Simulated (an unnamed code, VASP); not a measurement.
## Two plane-wave programs on AlGa3N4

```xyz
8
Lattice="4.3635 0.0000 0.0000 0.0000 4.4676 0.0000 0.0000 0.0000 4.4676" Properties=species:S:1:pos:R:3 pbc="T T T"
Al    0.0000    0.0000    0.0000
Ga    2.1014    2.2338    0.0000
Ga    2.2621    0.0000    2.2338
Ga    0.0000    2.2338    2.2338
N     3.2946    3.3478    1.0689
N     3.2946    1.1197    3.3986
N     1.0689    3.3986    3.3478
N     1.0689    1.0689    1.1197
```

Change from the starting cell: mode 4 frozen in at -0.082 Å, normal strain along x -0.0233.

Alike in both runs: task single point; functional PBEsol; k mesh 6 × 6 × 6; occupations gaussian, width 0.05 eV; no spin polarisation.

|  | VASP | unnamed code |
| --- | --- | --- |
| version | VASP 6.6.1 | unnamed code |
| potentials or method | VASP PAW PBE potentials, release 64 (Al, Ga_d, N) | scalar-relativistic, plane waves, PAW |
| plane-wave cutoff (eV) | 520 | 520 |
| valence electrons in the cell | 62 | 62 |

The unnamed code gave:

| Property | Result |
| --- | --- |
| gap on the k mesh at the Fermi level (eV) | 2.38 |
| least direct gap on the mesh (eV) | 2.38 |
| pressure (GPa) | 4.6 |
| traceless stress, the component that is largest in VASP (GPa) | 1.59 |
| rms of the force components (eV/Å) | 0.212 |

Q: Which values does VASP return?

A: gap on the k mesh at the Fermi level (eV): 2.39; least direct gap on the mesh (eV): 2.39; pressure (GPa): 4.4; traceless stress, the component that is largest in VASP (GPa): 1.60; rms of the force components (eV/Å): 0.213.

VASP's potentials were made for PBE, not for PBEsol, and the unnamed code warns of the same on its side. Atom by atom the forces differ by 0.006 eV/Å (rms over components). The unnamed code's warnings: structure snapped to symmetry.

How long it took:

- unnamed code: 20 s of wall time on 2 threads of an Arm Neoverse N1, started by `dft run input.yaml --threads 2 --pin off --max-ram 4096MiB --backend cpu --events-out ev --progress --plain --runs-dir out`.

Each run was timed once on a shared host, so it is rough. A run may also have computed things that aren't shown. The unnamed code was a development build.
